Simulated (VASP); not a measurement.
# NaB18N18 (a cell with a defect) in VASP: a series of runs, part 2 of 2

VASP 6.6.1.

### Step 4. Single point, PBE, collinear spin

File INCAR:

```
SYSTEM = NaB18N18
ALGO = Normal
EDIFF = 1E-6
ENCUT = 520
GGA = PE
GGA_COMPAT = .False.
ISIF = 2
ISMEAR = 0
ISPIN = 2
LASPH = .True.
LCHARG = .False.
LORBIT = 11
LREAL = Auto
LWAVE = .False.
MAGMOM = 0 0 0 0 0 0 0 0 0.09 0.09 0 0 0 0 0 0 0 0 0.02 0.02 0 0.02 0 0.01 0.02 0 0.02 0.02 0 0.02 0.01 0 0.02 0 0.02 0.02 0
NBANDS = 104
NELM = 200
NUPDOWN = 1.0
PREC = Accurate
SIGMA = 0.01
```

File KPOINTS:

```
Automatic mesh
0
Gamma
  1 1 1
  0.25 0.25 0.25
```

File POSCAR:

```
NaB18N18
1.0
    7.4650312809      0.0000000000      0.0000000000
   -3.7325156404      6.4649067293      0.0000000000
    0.0000000000      0.0000000000      6.4954828800
B N Na
18 18 1
Direct
    0.1700490710      0.1708373179      0.2287079985
    0.1712841841      0.1703337192      0.7698333197
    0.1701188339      0.5033435508      0.2310466439
    0.1713721102      0.5050591255      0.7679816832
    0.1705509395      0.8372882990      0.2402700606
    0.1711852980      0.8375309763      0.7579314560
    0.5046550936      0.1709243155      0.2305231991
    0.5038246004      0.1703332553      0.7679881065
    0.5038542210      0.5039004229      0.1502239936
    0.5042840690      0.5041029888      0.8483831216
    0.5045972087      0.8379402781      0.2300756009
    0.5037541678      0.8372470033      0.7679969166
    0.8372332279      0.1707450545      0.2406672612
    0.8377580534      0.1708708582      0.7584176029
    0.8369199408      0.5031745435      0.2307565962
    0.8382707761      0.5049152858      0.7681455554
    0.8370553743      0.8379100003      0.2282675273
    0.8383511528      0.8373751451      0.7702982670
    0.0604680893      0.2817112706      0.7626433097
    0.2813782488      0.0599577170      0.2359636484
    0.0605152016      0.6151372642      0.7556732604
    0.2799045411      0.3924443625      0.2129428568
    0.0605238537      0.9481950655      0.7600615214
    0.2813554057      0.7264647984      0.2374390135
    0.3930533350      0.2801639558      0.7856307411
    0.6147815282      0.0601122804      0.2424764867
    0.3928186962      0.6157036638      0.7861003049
    0.6155208848      0.3924940506      0.2125155276
    0.3936742900      0.9481146656      0.7557656523
    0.6153521181      0.7281452006      0.2119200890
    0.7270042848      0.2817500129      0.7612954513
    0.9478375242      0.0600229774      0.2384715203
    0.7285213236      0.6158214840      0.7866220518
    0.9478324835      0.3931592372      0.2433262276
    0.7269813432      0.9481875392      0.7625268270
    0.9478112024      0.7264845605      0.2361798380
    0.5056264146      0.5056204923      0.4994157789
```

Potentials or basis: VASP PAW PBE potentials, release 64 (B, N, Na_pv).

On the command line:

```bash
> cat potpaw_PBE.64/B/POTCAR potpaw_PBE.64/N/POTCAR potpaw_PBE.64/Na_pv/POTCAR > POTCAR
> mpirun -np 1 vasp_std > vasp.out
```

OUTCAR:

```text
SYSTEM = NaB18N18
   EDIFF = 1E-6
   ENCUT = 520
   GGA = PE
   ISIF = 2
   ISMEAR = 0
   ISPIN = 2
   LASPH = .True.
   LORBIT = 11
   LREAL = Auto
   NELM = 200
   NUPDOWN = 1.0
   PREC = Accurate

 ion  position               nearest neighbor table
   1  0.170  0.171  0.229-  22 1.44  20 1.44  32 1.44
   2  0.171  0.170  0.770-  19 1.44  25 1.44  23 1.44
   3  0.170  0.503  0.231-  22 1.43  34 1.44  24 1.44
   4  0.171  0.505  0.768-  21 1.43  27 1.44  19 1.44
   5  0.171  0.837  0.240-  24 1.43  20 1.44  36 1.44
   6  0.171  0.838  0.758-  23 1.43  21 1.44  29 1.44
   7  0.505  0.171  0.231-  26 1.43  28 1.44  20 1.44
   8  0.504  0.170  0.768-  25 1.43  29 1.44  31 1.44
   9  0.504  0.504  0.150-  28 1.50  22 1.50  30 1.50  10 1.96  37 2.27
  10  0.504  0.504  0.848-  27 1.50  25 1.50  33 1.50   9 1.96  37 2.27
  11  0.505  0.838  0.230-  30 1.43  26 1.44  24 1.44
  12  0.504  0.837  0.768-  29 1.43  27 1.44  35 1.44
  13  0.837  0.171  0.241-  32 1.43  34 1.44  26 1.44
  14  0.838  0.171  0.758-  31 1.43  35 1.44  19 1.44
[... 1374 lines left out ...]
  external PRESSURE =     101.7883826 kB  Pullay stress =       0.0000000 kB

 VOLUME and BASIS-vectors are now :
 -----------------------------------------------------------------------------
  energy-cutoff  :      520.00
  volume of cell :      313.48
      direct lattice vectors                 reciprocal lattice vectors
     7.465031281  0.000000000  0.000000000     0.133957912  0.077340636  0.000000000
    -3.732515640  6.464906729  0.000000000     0.000000000  0.154681273  0.000000000
     0.000000000  0.000000000  6.495482880     0.000000000  0.000000000  0.153953142

 POSITION                                       TOTAL-FORCE (eV/Angst)
 -----------------------------------------------------------------------------------
      0.63177      1.10445      1.48557        -0.157435      0.077437      0.020967
      0.64287      1.10119      5.00044         0.172654     -0.076722     -0.013443
     -0.60880      3.25407      1.50076        -0.170302      0.053068      0.004014
     -0.60584      3.26516      4.98841         0.184221     -0.140752      0.026784
     -1.85202      5.41299      1.56067        -0.186033      0.099530      0.001731
     -1.84819      5.41456      4.92313         0.193378     -0.095712     -0.009830
[... 29 lines left out ...]
      4.36383      4.69665      1.53410         0.162057     -0.087513      0.011169
      1.88728      3.26879      3.24395        -0.004594     -0.009061     -0.012259
 -----------------------------------------------------------------------------------
    total drift:                                0.003147      0.005687     -0.001585

  FREE ENERGIE OF THE ION-ELECTRON SYSTEM (eV)
  ---------------------------------------------------
  free  energy   TOTEN  =      -315.7007427273 eV

  energy  without entropy=     -315.7007427273  energy(sigma->0) =     -315.70074273

 total charge

# of ion       s       p       d       tot
------------------------------------------
    1        0.757   1.455   0.000   2.211
    2        0.757   1.454   0.000   2.211
    3        0.756   1.453   0.000   2.209
    4        0.757   1.455   0.000   2.212
    5        0.756   1.449   0.000   2.205
    6        0.758   1.455   0.000   2.213
[... 29 lines left out ...]
   36        1.231   2.801   0.000   4.032
   37        0.077   6.027   0.000   6.104
--------------------------------------------------
tot         35.749  82.467   0.000 118.216

 magnetization (x)

# of ion       s       p       d       tot
------------------------------------------
    1       -0.000   0.003   0.000   0.002
    2       -0.000   0.003   0.000   0.002
    3       -0.000   0.003   0.000   0.003
    4       -0.000   0.003   0.000   0.003
    5       -0.000  -0.001   0.000  -0.001
    6       -0.000  -0.000   0.000  -0.000
[... 29 lines left out ...]
   36        0.001   0.018   0.000   0.018
   37        0.001  -0.000   0.000   0.001
--------------------------------------------------
tot          0.066   0.565   0.000   0.631
```

OSZICAR:

```text
N       E                     dE             d eps       ncg     rms          rms(c)
DAV:   1     0.920916660667E+03    0.92092E+03   -0.76255E+04  2496   0.141E+03
DAV:   2    -0.243506183773E+03   -0.11644E+04   -0.10919E+04  2920   0.349E+02
DAV:   3    -0.344313268248E+03   -0.10081E+03   -0.99162E+02  2872   0.113E+02
DAV:   4    -0.347378003354E+03   -0.30647E+01   -0.30498E+01  3048   0.206E+01
DAV:   5    -0.347467868245E+03   -0.89865E-01   -0.89766E-01  3256   0.341E+00    0.337E+01
DAV:   6    -0.318923456586E+03    0.28544E+02   -0.76513E+01  2984   0.294E+01    0.152E+01
DAV:   7    -0.316415115003E+03    0.25083E+01   -0.64698E+00  3080   0.822E+00    0.936E+00
DAV:   8    -0.315716062394E+03    0.69905E+00   -0.23594E+00  2864   0.475E+00    0.149E+00
DAV:   9    -0.315698211014E+03    0.17851E-01   -0.13921E-01  2936   0.141E+00    0.715E-01
DAV:  10    -0.315698815778E+03   -0.60476E-03   -0.21509E-02  2904   0.476E-01    0.409E-01
DAV:  11    -0.315700226974E+03   -0.14112E-02   -0.26709E-03  2864   0.198E-01    0.117E-01
DAV:  12    -0.315700588437E+03   -0.36146E-03   -0.71563E-04  2952   0.876E-02    0.538E-02
DAV:  13    -0.315700715503E+03   -0.12707E-03   -0.13179E-04  2816   0.428E-02    0.348E-02
DAV:  14    -0.315700735784E+03   -0.20281E-04   -0.27227E-05  2936   0.187E-02    0.161E-02
DAV:  15    -0.315700741283E+03   -0.54988E-05   -0.66322E-06  2832   0.872E-03    0.570E-03
DAV:  16    -0.315700742598E+03   -0.13158E-05   -0.18376E-06  2320   0.463E-03    0.157E-03
DAV:  17    -0.315700742727E+03   -0.12882E-06   -0.25459E-07  1536   0.195E-03
   1 F= -.31570074E+03 E0= -.31570074E+03  d E =-.390657E-20  mag=     1.0000
```

stdout:

```text
POSCAR found type information on POSCAR B N Na
 POSCAR found :  3 types and      37 ions
 scaLAPACK will be used
 LDA part: xc-table for (Slater+PW92), standard interpolation
 POSCAR, INCAR and KPOINTS ok, starting setup
 FFT: planning ... GRIDC
 FFT: planning ... GRID_SOFT
 FFT: planning ... GRID
 WAVECAR not read
 entering main loop
```

Run time: 15 min. Hardware: 1 thread of Intel Xeon 8481C, shared host; peak memory 0.65 GiB.

Results:

```yaml
Free_energy: -315.7007 eV
Pressure: 10.2 GPa
Largest_force: 0.263 eV/Å
Net_moment: 1.00 μB per cell
Site_moments: B +0.00, -0.00, +0.16 (each value once); N +0.02, +0.00, +0.03 (each value once); Na +0.00 μB
Valence_electrons_inside_the_program's_atomic_spheres: B 2.21, 2.10 (each value once); N 4.03, 4.04, 4.02 (each value once); Na 6.10
```

Forces on the atoms (eV/Å):
```
B   -0.157  0.077  0.021
B    0.173 -0.077 -0.013
B   -0.170  0.053  0.004
B    0.184 -0.141  0.027
B   -0.186  0.100  0.002
B    0.193 -0.096 -0.010
B   -0.195  0.110 -0.030
B    0.148 -0.107 -0.023
B   -0.122  0.070 -0.018
B    0.121 -0.074  0.023
B   -0.164  0.095  0.028
B    0.174 -0.106  0.031
B   -0.186  0.103  0.008
B    0.187 -0.091 -0.001
B   -0.170  0.133 -0.026
B    0.168 -0.065 -0.008
B   -0.165  0.083  0.017
B    0.159 -0.074 -0.020
N   -0.160  0.096 -0.016
N    0.153 -0.082  0.013
N   -0.227  0.101  0.033
N    0.122 -0.057 -0.029
N   -0.192  0.102 -0.060
N    0.186 -0.081 -0.028
N   -0.168  0.074  0.035
N    0.210 -0.135 -0.027
N   -0.127  0.096 -0.050
N    0.120 -0.099  0.051
N   -0.222  0.135  0.029
N    0.164 -0.076 -0.016
N   -0.175  0.096  0.025
N    0.195 -0.098  0.061
N   -0.116  0.054  0.014
N    0.236 -0.111 -0.035
N   -0.151  0.089 -0.012
N    0.162 -0.088  0.011
Na  -0.005 -0.009 -0.012
```

Stress tensor (GPa, compression positive):
```
11.78 -0.44  0.08
-0.44 11.33 -0.04
 0.08 -0.04  7.42
```

Caveat: the k points lie up to 0.49 Å⁻¹ apart; the total moment is fixed, so each spin has its own Fermi level and the state may be an excited one.

### Step 5. Single point, PBE, collinear spin

File INCAR:

```
SYSTEM = NaB18N18
PREC     = Accurate       ! precision mode
ENCUT    = 520            ! plane-wave cutoff, eV
EDIFF    = 1E-6           ! SCF threshold, eV
ISMEAR   = -1             ! smearing method
SIGMA    = 0.01           ! smearing width, eV
LREAL    = Auto         
LASPH    = .TRUE.         ! aspherical terms in the spheres
NELM     = 200            ! most SCF steps
ALGO     = Normal         ! electronic algorithm
ISIF     = 2              ! what is computed and relaxed
LWAVE    = .FALSE.        ! write WAVECAR
LCHARG   = .FALSE.        ! write CHGCAR
ISPIN    = 2              ! spin polarisation
MAGMOM   = 0 0 0 0 0.01 0.01 0 0 0.09 0.09 0 0 0.01 0.01 0 0 0 0 0 0 0 0.01 0 0 0.01 0 0.01 0.01 0 0.01 0 0 0.01 0 0 0 0 ! initial moments
LORBIT   = 11             ! projections on sites
NUPDOWN  = 1.0            ! fixed moment
GGA      = PE             ! functional
NBANDS   = 104            ! bands
GGA_COMPAT= .FALSE.
```

File KPOINTS:

```
Automatic mesh
0
G
  1 1 1
  0 0 0
```

Changes to POSCAR since step 4:

```diff
@@ -2,5 +2,5 @@
 1.0
-    7.4650312809      0.0000000000      0.0000000000
-   -3.7325156404      6.4649067293      0.0000000000
-    0.0000000000      0.0000000000      6.4954828800
+    7.4650312844      0.0000000000      0.0000000000
+   -3.7325156422      6.4649067324      0.0000000000
+    0.0000000000      0.0000000000      6.4954828762
 B N Na
```

On the command line:

```bash
> cat potpaw_PBE.64/B/POTCAR potpaw_PBE.64/N/POTCAR potpaw_PBE.64/Na_pv/POTCAR > POTCAR
> mpirun -np 1 vasp_gam > vasp.out
```

Wall time 2.6 min (1 thread of Intel Xeon 8481C, shared host); peak memory 0.48 GiB.

The run converged. Its results:

```yaml
Free_energy: -312.0803 eV
Pressure: 11.1 GPa
Largest_force: 1.071 eV/Å
Net_moment: 1.00 μB per cell
Site_moments: B +0.01, +0.03, +0.02, +0.17 (each value once); N -0.00, +0.01 (each value once); Na +0.00 μB
Valence_electrons_inside_the_program's_atomic_spheres: B 2.21, 2.09 (each value once); N 4.05, 4.03, 4.06 (each value once); Na 6.10
```

Forces on the atoms (eV/Å):
```
B   -0.076 -0.040  0.120
B    0.030 -0.065 -0.112
B   -0.226  0.187  0.097
B    0.119 -0.268 -0.067
B   -0.187  0.101  0.034
B    0.193 -0.097 -0.028
B   -0.274 -0.009  0.064
B    0.293 -0.087 -0.118
B   -0.121  0.070  1.061
B    0.123 -0.069 -1.057
B   -0.309  0.077  0.124
B    0.252  0.013 -0.064
B   -0.186  0.103  0.027
B    0.189 -0.092 -0.033
B   -0.106  0.261  0.069
B    0.225 -0.198 -0.101
B   -0.022  0.072  0.118
B    0.078  0.044 -0.121
N   -0.084  0.136 -0.065
N    0.150  0.004  0.062
N   -0.221  0.209 -0.126
N    0.367  0.084 -0.438
N   -0.098  0.047 -0.191
N    0.267 -0.127  0.018
N   -0.169  0.356  0.445
N    0.301 -0.077  0.130
N    0.120 -0.048  0.373
N   -0.127  0.044 -0.373
N   -0.312  0.076 -0.128
N    0.164 -0.359 -0.431
N   -0.256  0.141 -0.020
N    0.100 -0.045  0.192
N   -0.361 -0.088  0.428
N    0.229 -0.218  0.125
N   -0.148  0.001 -0.061
N    0.085 -0.129  0.061
Na  -0.006 -0.011 -0.012
```

Stress tensor (GPa, compression positive):
```
10.70 -0.31  0.07
-0.31 10.38 -0.03
 0.07 -0.03 12.28
```

Caveat: the k points lie up to 0.97 Å⁻¹ apart, too coarse for converged energies, forces and pressures; the total moment is fixed, so each spin has its own Fermi level and the state may be an excited one.
